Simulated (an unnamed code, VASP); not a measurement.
## Ag in VASP and in the unnamed code

```
Ag
1.0
     2.64708    0.00000    0.00000
     0.00000    2.64708    0.00000
     0.00000    0.00000    2.64708
Ag
1
Direct
  0.00000 0.00000 0.00000
```

Alike in both runs: functional LDA; k mesh 12 × 12 × 12; occupations fermi-dirac, width 0.1 eV; no spin polarisation.

The unnamed code relaxed the structure, and its values are those at the end. VASP's run is a single point on that final structure, the one shown.

|  | VASP | unnamed code |
| --- | --- | --- |
| version | VASP 6.6.1 | unnamed code |
| potentials or method | VASP PAW LDA potentials, release 64 (Ag), cutoff 520 eV | plane waves (420 eV) with PAW, scalar-relativistic |
| valence electrons in the cell | 11 | 19 |

```csv
,VASP,unnamed code,unnamed code less VASP
pressure (GPa),0.1,0.0,-0.08
```

LDA's correlation is that of Perdew and Zunger in VASP and of Perdew and Wang (1992) in the unnamed code. VASP's potentials hold 11 valence electrons a cell and the unnamed code's 19, so a difference there can come from the potentials and not from the codes.
